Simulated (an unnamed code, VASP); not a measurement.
# Cs2Na in VASP and in the unnamed code

```
Cs Na
1.0
     0.00000    4.82892    4.82892
     4.82892    0.00000    4.82892
     4.82892    4.82892    0.00000
Cs Na
4 2
Direct
  0.62500 0.62500 0.62500
  0.12500 0.62500 0.62500
  0.62500 0.62500 0.12500
  0.62500 0.12500 0.62500
  0.00000 0.00000 0.00000
  0.25000 0.25000 0.25000
```

Alike in both runs: task relaxation of cell and atoms; functional PBE; k mesh 4 × 4 × 4; occupations gaussian, width 0.1 eV; no spin polarisation.

|  | VASP | unnamed code |
| --- | --- | --- |
| version | VASP 6.6.1 | unnamed code |
| potentials or method | VASP PAW PBE potentials, release 64 (Cs_sv, Na_pv), cutoff 600 eV | scalar-relativistic, plane waves, PAW |
| valence electrons in the cell | 50 | 54 |

```tsv
	VASP	unnamed code	unnamed code less VASP
gap on the k mesh at the Fermi level, each at its own relaxed structure (eV)	none	none	-
relaxed volume (Å³/atom)	86.20	86.83	+0.630
relaxed cell length with the largest relative difference (Å)	9.010	9.032	+0.0219
```

A gap of «none» marks a metal or a gap that the smearing closes. VASP's potentials hold 50 valence electrons a cell and the unnamed code's 54, so a difference there can come from the potentials and not from the codes.

Neither program's run includes spin-orbit coupling. Noted on VASP's run: the volume moved by over 15 %.

Time and hardware:

|  | VASP | unnamed code |
| --- | --- | --- |
| wall time | not given | 87 s |
| run on | 1 core | 1 thread |
| processor | AMD EPYC 9R45 (Zen 5) | Arm Neoverse V1 |
| launch command | `mpirun -np 1 vasp_std > vasp.out` | `dft run input.yaml --threads 1 --pin off --max-ram 2560MiB --backend cpu --events-out ev --progress --plain --runs-dir out` |

Each run was timed once on a host shared with other jobs, which can slow it. The unnamed code's time covers its whole relaxation, of 11 steps. The unnamed code was a development build.
